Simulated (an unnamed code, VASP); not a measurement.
# LaI2 in VASP and in the unnamed code

```
CELL_PARAMETERS angstrom
4.21214 0.00000 0.00000
-2.10607 3.64782 0.00000
0.00000 0.00000 20.16210
ATOMIC_POSITIONS crystal
La 0.00000 0.00000 0.50000
I 0.33333 0.66667 0.60322
I 0.33333 0.66667 0.39678
```

Change from the starting cell: plane stretched by 0.97, PAW files.

Alike in both runs: task single point; functional r2SCAN; k mesh 12 × 12 × 1; occupations fermi-dirac, width 0.03 eV; no spin polarisation.

```csv
,VASP,unnamed code
version,VASP 6.6.1,unnamed code
potentials or method,"VASP PAW PBE potentials, release 64 (La, I)","PAW with the unnamed code's default frozen-core files, scalar-relativistic"
plane-wave cutoff (eV),440,500
valence electrons in the cell,25,45
```

VASP gave:

```
rms of the force components (eV/Å) : 0.146
```

**Question.** Which values does the unnamed code return?

**Answer.** rms of the force components (eV/Å): 0.152.

VASP's potentials were made for PBE, not for r2SCAN. Atom by atom the forces differ by 0.007 eV/Å (rms over components). With one functional, cell and mesh, what is left measures potentials, basis and numerics. VASP's potentials hold 25 valence electrons a cell and the unnamed code's 45, so a difference there can come from the potentials and not from the codes.

Neither program's run includes spin-orbit coupling.

Cost of the runs:

- unnamed code: 43 s of wall time on 2 threads of an Arm Neoverse V1, started by `dft run input.yaml --threads 2 --pin off --max-ram 4096MiB --backend cpu --events-out ev --progress --plain --runs-dir out`.

Each time is that of a single run on a host shared with other jobs, which can slow it. A time includes anything else that the run computed. The unnamed code was a development build. These times show the scale of the cost.
